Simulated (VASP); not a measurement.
# CaS (Fm-3m) in VASP: a series of runs, part 2 of 2

VASP 6.6.1.

### 4 Phonons, r2SCAN

This run uses another cell than the first one, of 21.04 Å³/atom.

Contents of INCAR:

```
ALGO = Normal ; EDIFF = 1E-8
ENCUT = 550 ; GGA_COMPAT = F
IBRION = 6 ; ISIF = 2
ISMEAR = 0 ; LASPH = T
LCHARG = F ; LMIXTAU = T
LREAL = F ; LWAVE = F
METAGGA = R2SCAN ; NELM = 120
NFREE = 2 ; NSW = 1
POTIM = 0.015 ; PREC = Accurate
SIGMA = 0.01
```

Contents of KPOINTS:

```
k-points
0
Gamma
  8 8 8
```

Contents of POSCAR:

```
CaS
1.0
    2.7605583597      2.7605583597      0.0000000000
   -2.7605583597      2.7605583597      0.0000000000
    0.0000000000      2.7605583597      2.7605583597
Ca S
1 1
Direct
    0.0000000000      0.0000000000      0.0000000000
    0.5000000000      0.5000000000      0.0000000000
```

Potentials or basis: VASP PAW PBE potentials, release 64 (Ca_sv, S).

Run with:

```sh
cat potpaw_PBE.64/Ca_sv/POTCAR potpaw_PBE.64/S/POTCAR > POTCAR
mpirun -np 1 vasp_std > vasp.out
```

OUTCAR:

```text
EDIFF = 1E-8
   ENCUT = 550
   IBRION = 6
   ISIF = 2
   ISMEAR = 0
   LASPH = T
   LREAL = F
   METAGGA = R2SCAN
   NELM = 120
   NFREE = 2
   NSW = 1
   POTIM = 0.015
   PREC = Accurate

 ion  position               nearest neighbor table
   1  0.000  0.000  0.000-   2 2.76   2 2.76   2 2.76   2 2.76   2 2.76   2 2.76
   2  0.500  0.500  0.000-   1 2.76   1 2.76   1 2.76   1 2.76   1 2.76   1 2.76

  LATTYP: Found a face centered cubic cell.
 ALAT       =     5.5211167194
[... 744 lines left out ...]
  x     0.00000     0.00000     0.00000     0.00000     0.00000     0.00000
  y     0.00000     0.00000     0.00000     0.00000     0.00000     0.00000
  z     0.00000     0.00000     0.00000     0.00000     0.00000     0.00000

 INTERNAL STRAIN TENSOR FOR ION    2 for displacements in x,y,z  (eV/Angst):
          X           Y           Z          XY          YZ          ZX
  --------------------------------------------------------------------------------
  x     0.00000     0.00000     0.00000     0.00000     0.00000     0.00000
  y     0.00000     0.00000     0.00000     0.00000     0.00000     0.00000
  z     0.00000     0.00000     0.00000     0.00000     0.00000     0.00000

 Eigenvectors and eigenvalues of the dynamical matrix
 ----------------------------------------------------

   1 f  =    8.404421 THz    52.806534 2PiTHz  280.341307 cm-1    34.757877 meV
             X         Y         Z           dx          dy          dz
      0.000000  0.000000  0.000000     0.597381    0.054080    0.290923
      0.000000  2.760558  0.000000    -0.667918   -0.060465   -0.325275
[... 21 lines left out ...]
   6 f/i=    0.000397 THz     0.002493 2PiTHz    0.013235 cm-1     0.001641 meV
             X         Y         Z           dx          dy          dz
      0.000000  0.000000  0.000000    -0.047357    0.181111   -0.721478
      0.000000  2.760558  0.000000    -0.042356    0.161985   -0.645285

 ELASTIC MODULI CONTR FROM IONIC RELAXATION (kBar)
 Direction    XX          YY          ZZ          XY          YZ          ZX
 --------------------------------------------------------------------------------
 XX           0.0000      0.0000      0.0000      0.0000      0.0000      0.0000
 YY           0.0000      0.0000      0.0000      0.0000      0.0000      0.0000
 ZZ           0.0000      0.0000      0.0000      0.0000      0.0000      0.0000
 XY           0.0000      0.0000      0.0000      0.0000      0.0000      0.0000
 YZ           0.0000      0.0000      0.0000      0.0000      0.0000      0.0000
 ZX           0.0000      0.0000      0.0000      0.0000      0.0000      0.0000
 --------------------------------------------------------------------------------
```

It took 9.9 min on 1 thread of Intel Xeon Platinum 8259CL at 2.50GHz (Skylake/Cascade Lake), shared host; peak memory 0.21 GiB.

Results:

```
Highest phonon frequency at Γ, LO-TO splitting left out : 280 cm⁻¹
```

Phonon frequencies in cm⁻¹ (negative: imaginary):
| q point | frequencies |
| --- | --- |
| (0.000, 0.000, 0.000) | 0 0 0 280 280 280 |

Caveat: the cell stands under pressure or tension, which shifts response properties; the PAW data sets were made with another functional, which shifts forces and pressure a little.

### 5 Phonons, r2SCAN

This run uses another cell than the first one, of 21.81 Å³/atom.

Contents of INCAR:

```
SYSTEM = CaS
  PREC = Accurate
  ENCUT = 550
  EDIFF = 1E-8
  ISMEAR = 0
  SIGMA = 0.01
  LREAL = .False.
  LASPH = .True.
  NELM = 120
  ALGO = Normal
  ISIF = 2
  LWAVE = .False.
  LCHARG = .False.
  METAGGA = R2SCAN
  LMIXTAU = .True.
  NBANDS = 15
  IBRION = 6
  NFREE = 2
  POTIM = 0.015
  NSW = 1
  GGA_COMPAT = .False.
```

Contents of KPOINTS:

```
regular mesh
0
Gamma
  8 8 8
  0 0 0
```

Contents of POSCAR:

```
CaS
1.0
    2.7937957838      2.7937957838      0.0000000000
   -2.7937957838      2.7937957838      0.0000000000
    0.0000000000      2.7937957838      2.7937957838
Ca S
1 1
Direct
    0.0000000000      0.0000000000      0.0000000000
    0.5000000000      0.5000000000      0.0000000000
```

Potentials or basis: VASP PAW PBE potentials, release 64 (Ca_sv, S).

Run with:

```sh
cat potpaw_PBE.64/Ca_sv/POTCAR potpaw_PBE.64/S/POTCAR > POTCAR
mpirun -np 1 vasp_std > vasp.out
```

OUTCAR:

```text
SYSTEM = CaS
   PREC = Accurate
   ENCUT = 550
   EDIFF = 1E-8
   ISMEAR = 0
   LREAL = .False.
   LASPH = .True.
   NELM = 120
   ISIF = 2
   METAGGA = R2SCAN
   IBRION = 6
   NFREE = 2
   POTIM = 0.015
   NSW = 1

 ion  position               nearest neighbor table
   1  0.000  0.000  0.000-   2 2.79   2 2.79   2 2.79   2 2.79   2 2.79   2 2.79
   2  0.500  0.500  0.000-   1 2.79   1 2.79   1 2.79   1 2.79   1 2.79   1 2.79

  LATTYP: Found a face centered cubic cell.
 ALAT       =     5.5875915676

  Lattice vectors:

 A1 = (   0.0000000000,   2.7937957838,   2.7937957838)
 A2 = (   2.7937957838,   0.0000000000,   2.7937957838)
 A3 = (   2.7937957838,   2.7937957838,   0.0000000000)

Analysis of symmetry for initial positions (statically):
=====================================================================
 Subroutine PRICEL returns:
 Original cell was already a primitive cell.

 Routine SETGRP: Setting up the symmetry group for a
 face centered cubic supercell.

 Subroutine GETGRP returns: Found 48 space group operations
 (whereof 48 operations were pure point group operations)
 out of a pool of 48 trial point group operations.

The static configuration has the point symmetry O_h .

Analysis of symmetry for dynamics (positions and initial velocities):
=====================================================================
 Subroutine PRICEL returns:
 Original cell was already a primitive cell.

 Routine SETGRP: Setting up the symmetry group for a
 face centered cubic supercell.

 Subroutine GETGRP returns: Found 48 space group operations
 (whereof 48 operations were pure point group operations)
 out of a pool of 48 trial point group operations.

The dynamic configuration has the point symmetry O_h .

 Subroutine INISYM returns: Found 48 space group operations
 (whereof 48 operations are pure point group operations),
 and found     1 'primitive' translations

----------------------------------------------------------------------------------------

                                     Primitive cell

  volume of cell :      43.6128

  direct lattice vectors                    reciprocal lattice vectors
     2.793795784  2.793795784  0.000000000     0.178967984  0.178967984 -0.178967984
    -2.793795784  2.793795784  0.000000000    -0.178967984  0.178967984 -0.178967984
     0.000000000  2.793795784  2.793795784     0.000000000  0.000000000  0.357935969

  length of vectors
     3.951023888  3.951023888  3.951023888     0.309981642  0.309981642  0.357935969

  position of ions in fractional coordinates (direct lattice)
     0.000000000  0.000000000  0.000000000
     0.500000000  0.500000000  0.000000000

  ion indices of the primitive-cell ions
   primitive index   ion index
                 1           1
                 2           2

[... 106 lines left out ...]
  volume of cell :       43.61
 maximum number of plane-waves:      1303
   NGX = 15   NGY = 15   NGZ = 15

--------------------------------------- Ionic step        1  -------------------------------------------

 number of electron      15.9999997 magnetization

 Free energy of the ion-electron system (eV)
  ---------------------------------------------------
  ext. energy  EPLUGINS =         0.00000000
  ---------------------------------------------------
  free energy    TOTEN  =       -19.90526880 eV

  energy without entropy =      -19.90526880  energy(sigma->0) =      -19.90526880

------------------------ aborting loop because EDIFF is reached ----------------------------------------

  FORCE on cell =-STRESS in cart. coord.  units (eV):
  Direction    XX          YY          ZZ          XY          YZ          ZX
  --------------------------------------------------------------------------------------
  -------------------------------------------------------------------------------------
  Total        1.1846016      1.1846016      1.1846016     -0.0000000      0.0000000     -0.0000000
  in kB       43.5180011     43.5180011     43.5180011     -0.0000000      0.0000000     -0.0000000
  external PRESSURE =      43.5180011 kB  Pullay stress =       0.0000000 kB
[... 131 lines left out ...]
--------------------------------------- Ionic step        5  -------------------------------------------

 number of electron      15.9999997 magnetization

 Free energy of the ion-electron system (eV)
  ---------------------------------------------------
  ext. energy  EPLUGINS =         0.00000000
  ---------------------------------------------------
  free energy    TOTEN  =       -19.90476636 eV

  energy without entropy =      -19.90476636  energy(sigma->0) =      -19.90476636

 E-fermi :   3.0639     XC(G=0): -10.0474

 val. band max:        2.9081591353   @ k =   0.0000   0.0000   0.0000
 cond. band min:       5.5679254343   @ k =   0.5000   0.5000   0.0000
 fundamental gap:      2.6597662990
 Fermi energy:         3.0639171081

 k-point     1 :       0.0000    0.0000    0.0000
  band No.  band energies     occupation
      1     -37.6130      2.00000
      2     -17.7214      2.00000
      3     -17.7213      2.00000
      4     -17.7213      2.00000
      5      -9.0861      2.00000
      6       2.9080      2.00000
      7       2.9082      2.00000
      8       2.9082      2.00000
      9       7.5596      0.00000
     10       7.5601      0.00000
     11       7.5601      0.00000
     12       8.2291      0.00000
     13       8.2449      0.00000
     14       8.2461      0.00000
[... 401 lines left out ...]
      2     -17.9011      2.00000
      3     -17.7835      2.00000
      4     -17.7535      2.00000
      5      -8.1767      2.00000
      6       0.0962      2.00000
      7       1.2878      2.00000
      8       1.6251      2.00000
      9       8.5231      0.00000
     10       8.8785      0.00000
     11      10.1760      0.00000
     12      10.5870      0.00000
     13      10.8472      0.00000
     14      11.8319      0.00000
     15      13.4089      0.00000

 [... further k-points ...]
[... 5 lines left out ...]
  --------------------------------------------------------------------------------------
  -------------------------------------------------------------------------------------
  Total        1.1907210      1.1840503      1.1840503     -0.0000000     -0.0000000      0.0000000
  in kB       43.7428034     43.4977481     43.4977481     -0.0000000     -0.0000000      0.0000000
  external PRESSURE =      43.5794332 kB  Pullay stress =       0.0000000 kB
[... 17 lines left out ...]
  FREE ENERGIE OF THE ION-ELECTRON SYSTEM (eV)
  ---------------------------------------------------
  free  energy   TOTEN  =       -19.9047663644 eV

  energy  without entropy=      -19.9047663644  energy(sigma->0) =      -19.90476636

 INTERNAL STRAIN TENSORS FROM DISPLACED ATOMS
 ============================================

 INTERNAL STRAIN TENSOR FOR ION    1 for displacements in x,y,z  (eV/Angst):
          X           Y           Z          XY          YZ          ZX
  --------------------------------------------------------------------------------
  x     0.00000     0.00000     0.00000     0.00000     0.00000     0.00000
  y     0.00000     0.00000     0.00000     0.00000     0.00000     0.00000
  z     0.00000     0.00000     0.00000     0.00000     0.00000     0.00000

 INTERNAL STRAIN TENSOR FOR ION    2 for displacements in x,y,z  (eV/Angst):
          X           Y           Z          XY          YZ          ZX
  --------------------------------------------------------------------------------
  x     0.00000     0.00000     0.00000     0.00000     0.00000     0.00000
  y     0.00000     0.00000     0.00000     0.00000     0.00000     0.00000
  z     0.00000     0.00000     0.00000     0.00000     0.00000     0.00000

 Eigenvectors and eigenvalues of the dynamical matrix
 ----------------------------------------------------

   1 f  =    7.851024 THz    49.329441 2PiTHz  261.881982 cm-1    32.469213 meV
             X         Y         Z           dx          dy          dz
      0.000000  0.000000  0.000000    -0.665188    0.000000    0.000000
      0.000000  2.793796  0.000000     0.746676    0.000000    0.000000
[... 21 lines left out ...]
   6 f/i=    0.015776 THz     0.099125 2PiTHz    0.526239 cm-1     0.065245 meV
             X         Y         Z           dx          dy          dz
      0.000000  0.000000  0.000000    -0.746676    0.000000    0.000000
      0.000000  2.793796  0.000000    -0.665188    0.000000    0.000000

 ELASTIC MODULI CONTR FROM IONIC RELAXATION (kBar)
 Direction    XX          YY          ZZ          XY          YZ          ZX
 --------------------------------------------------------------------------------
 XX           0.0000      0.0000      0.0000      0.0000      0.0000      0.0000
 YY           0.0000      0.0000      0.0000      0.0000      0.0000      0.0000
 ZZ           0.0000      0.0000      0.0000      0.0000      0.0000      0.0000
 XY           0.0000      0.0000      0.0000      0.0000      0.0000      0.0000
 YZ           0.0000      0.0000      0.0000      0.0000      0.0000      0.0000
 ZX           0.0000      0.0000      0.0000      0.0000      0.0000      0.0000
 --------------------------------------------------------------------------------
```

Run time: 12 min. Hardware: 1 thread of Intel Xeon Platinum 8259CL at 2.50GHz (Skylake/Cascade Lake), shared host; peak memory 0.23 GiB.

What came out:

```
Highest phonon frequency at Γ, LO-TO splitting left out : 262 cm⁻¹
```

Phonon frequencies in cm⁻¹ (negative: imaginary):
```
              q point           frequencies
(0.000, 0.000, 0.000)  -1 -1 -1 262 262 262
```

Caveat: the cell stands under pressure or tension, which shifts response properties; the PAW data sets were made with another functional, which shifts forces and pressure a little.
